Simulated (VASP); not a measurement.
# Y2Al3N5 (I4/mmm) in VASP: notebook

Y2Al3N5 is run at these levels: PBE; tasks: single point.

Program: VASP 6.6.1. These are calculated values, not measurements. Logs are shortened: lines on timing, memory, paths and dates and some standing lists are left out, and cuts for length are marked.

### Step 1. The cell of the first run

It takes space group I4/mmm (No. 139, tetragonal). The conventional cell has a = 3.281 Å, b = 3.281 Å, c = 21.475 Å, α = 90.00°, β = 90.00°, γ = 90.00°. Within 2.9 Å of Y (site symmetry 4mm) lie 6 N at 2.21 to 2.65 Å. Within 2.5 Å of Al (site symmetry 4mm) lie 6 N at 1.91 to 2.32 Å. Within 2.5 Å of Al (site symmetry 4/mmm) lie 6 N at 1.86 to 2.32 Å. N (site symmetry 4mm) has 5 Al at 1.86 to 2.32 Å and 1 Y at 2.21 Å within 2.5 Å. N (site symmetry 4/mmm) has 6 Al at 1.91 to 2.32 Å within 2.5 Å. N (site symmetry 4mm) has 1 Al at 2.10 Å and 5 Y at 2.32 to 2.65 Å within 2.8 Å.

### Step 2. Single point, PBE

File INCAR:

```
SYSTEM = Y2Al3N5
ALGO = Normal
EDIFF = 1E-7
ENCUT = 520
GGA = PE
ISIF = 2
ISMEAR = 0
LASPH = .True.
LCHARG = .False.
LREAL = .False.
LWAVE = .False.
NBANDS = 39
NELM = 60
PREC = Accurate
SIGMA = 0.1
```

File KPOINTS:

```
k-points
0
Gamma
  8 8 8
  0 0 0
```

File POSCAR:

```
Y2Al3N5
1.0
   -1.6404378002      1.6404378002     10.7373359731
    1.6404378002     -1.6404378002     10.7373359731
    1.6404378002      1.6404378002    -10.7373359731
Y Al N
2 3 5
Direct
    0.8102175812      0.8102175812      0.0000000000
    0.1897824188      0.1897824188      0.0000000000
    0.4109530757      0.4109530757      0.0000000000
    0.0000000000      0.0000000000      0.0000000000
    0.5890469243      0.5890469243      0.0000000000
    0.9133293522      0.9133293522      0.0000000000
    0.5000000000      0.5000000000      0.0000000000
    0.0866706478      0.0866706478      0.0000000000
    0.6870124044      0.6870124044      0.0000000000
    0.3129875956      0.3129875956      0.0000000000
```

Potentials or basis: VASP PAW PBE potentials, release 64 (Y_sv, Al, N).

Launch:

```
> cat potpaw_PBE.64/Y_sv/POTCAR potpaw_PBE.64/Al/POTCAR potpaw_PBE.64/N/POTCAR > POTCAR
> mpirun -np 1 vasp_std > vasp.out
```

OUTCAR:

```text
SYSTEM = Y2Al3N5
   EDIFF = 1E-7
   ENCUT = 520
   GGA = PE
   ISIF = 2
   ISMEAR = 0
   LASPH = .True.
   LREAL = .False.
   NELM = 60
   PREC = Accurate

 ion  position               nearest neighbor table
   1  0.810  0.810  0.000-   6 2.21  10 2.32  10 2.32  10 2.32  10 2.32   9 2.65   3 3.17   3 3.17
                             3 3.17   3 3.17   2 3.47   2 3.47   2 3.47   2 3.47
   2  0.190  0.190  0.000-   8 2.21   9 2.32   9 2.32   9 2.32   9 2.32  10 2.65   5 3.17   5 3.17
                             5 3.17   5 3.17   1 3.47   1 3.47   1 3.47   1 3.47
   3  0.411  0.411  0.000-   7 1.91  10 2.10   6 2.32   6 2.32   6 2.32   6 2.32   4 3.01   4 3.01
                             4 3.01   4 3.01   1 3.17   1 3.17   1 3.17   1 3.17
   4  0.000  0.000  0.000-   6 1.86   8 1.86   7 2.32   7 2.32   7 2.32   7 2.32   5 3.01   5 3.01
                             3 3.01   3 3.01   3 3.01   5 3.01   3 3.01   5 3.01
   5  0.589  0.589  0.000-   7 1.91   9 2.10   8 2.32   8 2.32   8 2.32   8 2.32   4 3.01   4 3.01
                             4 3.01   4 3.01   2 3.17   2 3.17   2 3.17   2 3.17
   6  0.913  0.913  0.000-   4 1.86   1 2.21   3 2.32   3 2.32   3 2.32   3 2.32
   7  0.500  0.500  0.000-   3 1.91   5 1.91   4 2.32   4 2.32   4 2.32   4 2.32
   8  0.087  0.087  0.000-   4 1.86   2 2.21   5 2.32   5 2.32   5 2.32   5 2.32
   9  0.687  0.687  0.000-   5 2.10   2 2.32   2 2.32   2 2.32   2 2.32   1 2.65
  10  0.313  0.313  0.000-   3 2.10   1 2.32   1 2.32   1 2.32   1 2.32   2 2.65

  LATTYP: Found a body centered tetragonal cell.
 ALAT       =     3.2808756004
 C/A-ratio  =     6.5454087755

  Lattice vectors:

 A1 = (  -1.6404378002,   1.6404378002,  10.7373359731)
 A2 = (   1.6404378002,  -1.6404378002,  10.7373359731)
 A3 = (   1.6404378002,   1.6404378002, -10.7373359731)

Analysis of symmetry for initial positions (statically):
=====================================================================
 Subroutine PRICEL returns:
 Original cell was already a primitive cell.

 Routine SETGRP: Setting up the symmetry group for a
 body centered tetragonal supercell.

 Subroutine GETGRP returns: Found 16 space group operations
 (whereof 16 operations were pure point group operations)
 out of a pool of 16 trial point group operations.

The static configuration has the point symmetry D_4h.

Analysis of symmetry for dynamics (positions and initial velocities):
=====================================================================
 Subroutine PRICEL returns:
 Original cell was already a primitive cell.

 Routine SETGRP: Setting up the symmetry group for a
 body centered tetragonal supercell.

 Subroutine GETGRP returns: Found 16 space group operations
 (whereof 16 operations were pure point group operations)
 out of a pool of 16 trial point group operations.

The dynamic configuration has the point symmetry D_4h.

 Subroutine INISYM returns: Found 16 space group operations
 (whereof 16 operations are pure point group operations),
 and found     1 'primitive' translations

----------------------------------------------------------------------------------------

                                     Primitive cell

  volume of cell :     115.5782

  direct lattice vectors                    reciprocal lattice vectors
    -1.640437800  1.640437800 10.737335973     0.000000000  0.304796683  0.046566486
     1.640437800 -1.640437800 10.737335973     0.304796683  0.000000000  0.046566486
     1.640437800  1.640437800-10.737335973     0.304796683  0.304796683  0.000000000

  length of vectors
    10.985101554 10.985101554 10.985101554     0.308333351  0.308333351  0.431047603

  position of ions in fractional coordinates (direct lattice)
     0.810217581  0.810217581  0.000000000
     0.189782419  0.189782419  0.000000000
     0.410953076  0.410953076  0.000000000
     0.000000000  0.000000000  0.000000000
     0.589046924  0.589046924  0.000000000
     0.913329352  0.913329352  0.000000000
     0.500000000  0.500000000  0.000000000
     0.086670648  0.086670648  0.000000000
     0.687012404  0.687012404  0.000000000
     0.312987596  0.312987596  0.000000000

  ion indices of the primitive-cell ions
   primitive index   ion index
                 1           1
                 2           2
                 3           3
                 4           4
                 5           5
                 6           6
                 7           7
                 8           8
                 9           9
                10          10

----------------------------------------------------------------------------------------

 KPOINTS: k-points

Automatic generation of k-mesh.
 Grid dimensions read from file:
 generate k-points for:    8    8    8

 Generating k-lattice:

  Cartesian coordinates                     Fractional coordinates (reciprocal lattice)
     0.000000000  0.038099585  0.005820811     0.125000000  0.000000000 -0.000000000
     0.038099585  0.000000000  0.005820811     0.000000000  0.125000000 -0.000000000
     0.038099585  0.038099585  0.000000000     0.000000000  0.000000000  0.125000000

  Length of vectors
     0.038541669  0.038541669  0.053880950

  Shift w.r.t. Gamma in fractional coordinates (k-lattice)
     0.000000000  0.000000000  0.000000000

 Subroutine IBZKPT returns following result:
 ===========================================

 Found     59 irreducible k-points:

 Following reciprocal coordinates:
            Coordinates               Weight
  0.000000  0.000000  0.000000      1.000000
  0.125000  0.000000  0.000000      8.000000
  0.250000  0.000000  0.000000      8.000000
  0.375000  0.000000  0.000000      8.000000
  0.500000  0.000000  0.000000      4.000000
  0.125000  0.125000  0.000000      8.000000
[... 16 lines left out ...]
  0.250000  0.125000  0.125000     16.000000
  0.375000  0.125000  0.125000      8.000000
 [... further k-points ...]
   k-points           NKPTS =     59   k-points in BZ     NKDIM =     59   number of bands    NBANDS=     39
   number of dos      NEDOS =    301   number of ions     NIONS =     10
   total plane-waves  NPLWV = 592704
   dimension x,y,z NGX =    84 NGY =   84 NGZ =   84
   dimension x,y,z NGXF=   168 NGYF=  168 NGZF=  168
   ions per type =               2   3   5
   NGX,Y,Z   is equivalent  to a cutoff of  12.71, 12.71, 12.71 a.u.
   NGXF,Y,Z  is equivalent  to a cutoff of  25.42, 25.42, 25.42 a.u.
 SYSTEM =  Y2Al3N5
   PREC   = accura    normal or accurate (medium, high low for compatibility)
   ISTART =      0    job   : 0-new  1-cont  2-samecut
   ICHARG =      2    charge: 1-file 2-atom 10-const
   ISPIN  =      1    spin polarized calculation?
   LNONCOLLINEAR =      F non collinear calculations
   LSORBIT =      F    spin-orbit coupling
   LASPH  =      T    aspherical Exc in radial PAW
   ENCUT  =  520.0 eV  38.22 Ry    6.18 a.u.  20.43 20.43 20.43*2*pi/ulx,y,z
   NELM   =     60;   NELMIN=  2; NELMDL= -5     # of ELM steps
   EDIFF  = 0.1E-06   stopping-criterion for ELM
   LREAL  =      F    real-space projection
   EDIFFG = 0.1E-05   stopping-criterion for IOM
   NSW    =      0    number of steps for IOM
   IBRION =     -1    ionic relax: 0-MD 1-quasi-New 2-CG
   NFREE  =      0    steps in history (QN), initial steepest desc. (CG)
   ISIF   =      2    stress and relaxation
   ISYM   =      2    0-nonsym 1-usesym 2-fastsym
   POTIM  = 0.5000    time-step for ionic-motion
   TEBEG  =    0.0;   TEEND  =   0.0 temperature during run
   PSTRESS=    0.0 pullay stress
   NELECT =      56.0000    total number of electrons
   NUPDOWN=      -1.0000    fix difference up-down
   EMIN   =  10.00;   EMAX   =-10.00  energy-range for DOS
   EFERMI =   0.00;   METHOD = LEGACY
   ISMEAR =     0;   SIGMA  =   0.10  broadening in eV -4-tet -1-fermi 0-gaus
   EFERMI_NEDOS =   21; number of points for ismear=-14 and -15
   IALGO  =     38    algorithm
   IMIX   =      4    mixing-type and parameters
     AMIX     =   0.40;   BMIX     =  1.00
     AMIX_MAG =   1.60;   BMIX_MAG =  1.00
  volume/ion in A,a.u.               =      11.56        78.00
  Fermi-wavevector in a.u.,A,eV,Ry     =   1.285816  2.429840 22.494821  1.653323
  Thomas-Fermi vector in A             =   2.417928
   LORBIT       =      0    0 simple, 1 ext, 2 COOP (PROOUT), +10 PAW based schemes
   GGA     = PE    functional components
   LHFCALC =     F    Hartree Fock is set to
   AEXX    =    0.0000 exact exchange contribution
   IVDW    =     0    specifies the selected vdW correction
   LEPSILON=     F    determine dielectric tensor
   LRPA    =     F    only Hartree local field effects (RPA)
 non-spin polarized calculation
 Gauss-broadening in eV      SIGMA  =   0.10
  energy-cutoff  :      520.00
  volume of cell :      115.58
 maximum number of plane-waves:      3152
 NGX is ok and might be reduce to    84

 number of electron      56.0000002 magnetization

 Free energy of the ion-electron system (eV)
  ---------------------------------------------------
  ext. energy  EPLUGINS =         0.00000000
  ---------------------------------------------------
  free energy    TOTEN  =       -77.38777375 eV

  energy without entropy =      -77.38774374  energy(sigma->0) =      -77.38775875

 E-fermi :   6.5334     XC(G=0): -11.4194

 val. band max:        6.3479218234   @ k =   0.0000   0.0000   0.0000
 cond. band min:       6.7334236055   @ k =   0.5000   0.5000   0.5000
 fundamental gap:      0.3855017821
 Fermi energy:         6.5334238221

 k-point     1 :       0.0000    0.0000    0.0000
  band No.  band energies     occupation
      1     -34.3256      2.00000
      2     -34.2482      2.00000
      3     -14.9408      2.00000
      4     -14.5086      2.00000
      5     -14.1746      2.00000
      6     -14.1746      2.00000
[... 31 lines left out ...]
     38      12.4515      0.00000
     39      12.9797      0.00000

 k-point     2 :       0.1250    0.0000    0.0000
  band No.  band energies     occupation
      1     -34.3112      2.00000
      2     -34.2395      2.00000
      3     -14.9160      2.00000
      4     -14.5654      2.00000
      5     -14.2904      2.00000
      6     -14.2243      2.00000
[... 31 lines left out ...]
     38      13.0826      0.00000
     39      13.0878      0.00000

 k-point     3 :       0.2500    0.0000    0.0000
  band No.  band energies     occupation
      1     -34.2749      2.00000
      2     -34.2197      2.00000
      3     -14.9065      2.00000
      4     -14.8500      2.00000
      5     -14.5719      2.00000
      6     -14.3947      2.00000
[... 31 lines left out ...]
     38      13.1040      0.00000
     39      13.7009      0.00000

 k-point     4 :       0.3750    0.0000    0.0000
  band No.  band energies     occupation
      1     -34.2340      2.00000
      2     -34.2040      2.00000
      3     -15.1713      2.00000
      4     -15.1407      2.00000
      5     -14.6086      2.00000
      6     -14.4449      2.00000
[... 31 lines left out ...]
     38      13.0168      0.00000
     39      13.7167      0.00000
[... 754 lines left out ...]
     38      12.9649      0.00000
     39      13.4081      0.00000

 k-point    23 :       0.2500    0.1250    0.1250
  band No.  band energies     occupation
      1     -34.1927      2.00000
      2     -34.1713      2.00000
      3     -14.9793      2.00000
      4     -14.9645      2.00000
      5     -14.5565      2.00000
      6     -14.5326      2.00000
[... 31 lines left out ...]
     38      13.2777      0.00000
     39      13.6806      0.00000

 k-point    24 :       0.3750    0.1250    0.1250
  band No.  band energies     occupation
      1     -34.1706      2.00000
      2     -34.1706      2.00000
      3     -15.0806      2.00000
      4     -15.0806      2.00000
      5     -14.5023      2.00000
      6     -14.5020      2.00000
[... 31 lines left out ...]
     38      13.6705      0.00000
     39      14.0558      0.00000

 [... further k-points ...]
[... 5 lines left out ...]
  --------------------------------------------------------------------------------------
  -------------------------------------------------------------------------------------
  Total       -0.4081539     -0.4081539     -0.4189571      0.0000000      0.0000000      0.0000000
  in kB       -5.6579411     -5.6579411     -5.8076988      0.0000000      0.0000000      0.0000000
  external PRESSURE =      -5.7078603 kB  Pullay stress =       0.0000000 kB

 VOLUME and BASIS-vectors are now :
 -----------------------------------------------------------------------------
  energy-cutoff  :      520.00
  volume of cell :      115.58
      direct lattice vectors                 reciprocal lattice vectors
    -1.640437800  1.640437800 10.737335973     0.000000000  0.304796683  0.046566486
     1.640437800 -1.640437800 10.737335973     0.304796683  0.000000000  0.046566486
     1.640437800  1.640437800-10.737335973     0.304796683  0.304796683  0.000000000

 POSITION                                       TOTAL-FORCE (eV/Angst)
 -----------------------------------------------------------------------------------
      0.00000      0.00000     17.39916        -0.000000     -0.000000      0.037268
      0.00000      0.00000      4.07552        -0.000000     -0.000000     -0.037268
      0.00000      0.00000      8.82508         0.000000      0.000000     -0.005970
      0.00000      0.00000      0.00000         0.000000      0.000000      0.000000
      0.00000      0.00000     12.64959         0.000000      0.000000      0.005970
      0.00000      0.00000     19.61345         0.000000      0.000000     -0.006707
      0.00000      0.00000     10.73734         0.000000      0.000000      0.000000
      0.00000      0.00000      1.86122        -0.000000     -0.000000      0.006707
      0.00000      0.00000     14.75337        -0.000000     -0.000000      0.011419
      0.00000      0.00000      6.72131        -0.000000     -0.000000     -0.011419
 -----------------------------------------------------------------------------------
    total drift:                                0.000000      0.000000     -0.000000

  FREE ENERGIE OF THE ION-ELECTRON SYSTEM (eV)
  ---------------------------------------------------
  free  energy   TOTEN  =       -77.3877737513 eV

  energy  without entropy=      -77.3877437404  energy(sigma->0) =      -77.38775875
```

Wall time 29 min (1 thread of Intel Xeon 6975P-C (Granite Rapids), shared host); peak memory 1.3 GiB.

Results:

* Free energy: -77.3878 eV
* Pressure: -0.6 GPa
* Largest force: 0.037 eV/Å
* Band gap on the k mesh: 0.39 eV

Forces on the atoms (eV/Å):
```
Y    0.000  0.000  0.037
Y    0.000  0.000 -0.037
Al   0.000  0.000 -0.006
Al   0.000  0.000  0.000
Al   0.000  0.000  0.006
N    0.000  0.000 -0.007
N    0.000  0.000  0.000
N    0.000  0.000  0.007
N    0.000  0.000  0.011
N    0.000  0.000 -0.011
```

Caveat: semilocal functionals underestimate gaps, and a narrow one can read as zero.

### Step 3. Single point, PBE

This run uses another cell than the first one, of 14.58 Å³/atom.

File INCAR:

```
SYSTEM = Y2Al3N5
PREC = Accurate
ENCUT = 520
EDIFF = 1E-6
ISMEAR = 0
SIGMA = 0.1
LREAL = .FALSE.
LASPH = .TRUE.
NELM = 100
ALGO = Normal
ISIF = 2
LWAVE = .FALSE.
LCHARG = .FALSE.
GGA = PE
NBANDS = 39
```

File KPOINTS:

```
Automatic mesh
0
G
  8 8 8
  0 0 0
```

File POSCAR:

```
Y2Al3N5
1.0
   -1.7273821800      1.7273821800     12.2144365100
    1.7273821800     -1.7273821800     12.2144365100
    1.7273821800      1.7273821800    -12.2144365100
Y Al N
2 3 5
Direct
    0.8000000000      0.8000000000      0.0000000000
    0.2000000000      0.2000000000      0.0000000000
    0.4000000000      0.4000000000      0.0000000000
    0.0000000000      0.0000000000      0.0000000000
    0.6000000000      0.6000000000      0.0000000000
    0.9000000000      0.9000000000      0.0000000000
    0.5000000000      0.5000000000      0.0000000000
    0.1000000000      0.1000000000      0.0000000000
    0.7000000000      0.7000000000      0.0000000000
    0.3000000000      0.3000000000      0.0000000000
```

Potentials or basis: VASP PAW PBE potentials, release 64 (Y_sv, Al, N).

Launch:

```
> cat potpaw_PBE.64/Y_sv/POTCAR potpaw_PBE.64/Al/POTCAR potpaw_PBE.64/N/POTCAR > POTCAR
> mpirun -np 1 vasp_std > vasp.out
```

It took 42 min on 1 thread of Intel Xeon 6975P-C (Granite Rapids), shared host; peak memory 1.8 GiB.

It converged, with:

```
Free energy            : -72.2901 eV
Pressure               : -25.8 GPa
Largest force          : 1.200 eV/Å
Band gap on the k mesh : 0.34 eV
```

Forces in eV/Å, atoms in the order of the input:
```
Y    0.000  0.000  1.200
Y    0.000  0.000 -1.200
Al   0.000  0.000  0.468
Al   0.000  0.000  0.000
Al   0.000  0.000 -0.468
N    0.000  0.000  1.191
N    0.000  0.000  0.000
N    0.000  0.000 -1.191
N    0.000  0.000 -0.421
N    0.000  0.000  0.421
```

Stress tensor (GPa, compression positive):
```
-24.58   0.00   0.00
  0.00 -24.58   0.00
  0.00   0.00 -28.20
```

Levels at points of the mesh, in eV from the valence-band top:
```
           k point  band 25  band 26  band 27  band 28  band 29  band 30  band 31  band 32
(0.00, 0.00, 0.00)    -0.38    -0.03     0.00     0.00     0.34     0.73     1.55     2.02
(0.50, 0.00, 0.00)    -0.63    -0.61    -0.59    -0.35     3.39     3.72     3.97     4.49
(0.50, 0.50, 0.00)    -1.45    -1.17    -0.68    -0.61     1.05     1.83     1.96     2.16
(0.50, 0.50, 0.50)    -0.30    -0.30    -0.07    -0.07     0.73     0.91     1.74     1.91
```

Caveat: the cell stands under tension; semilocal functionals underestimate gaps, and a narrow one can read as zero; forces of over 1 eV/Å act on the atoms, so gaps and moduli don't describe the material at rest.
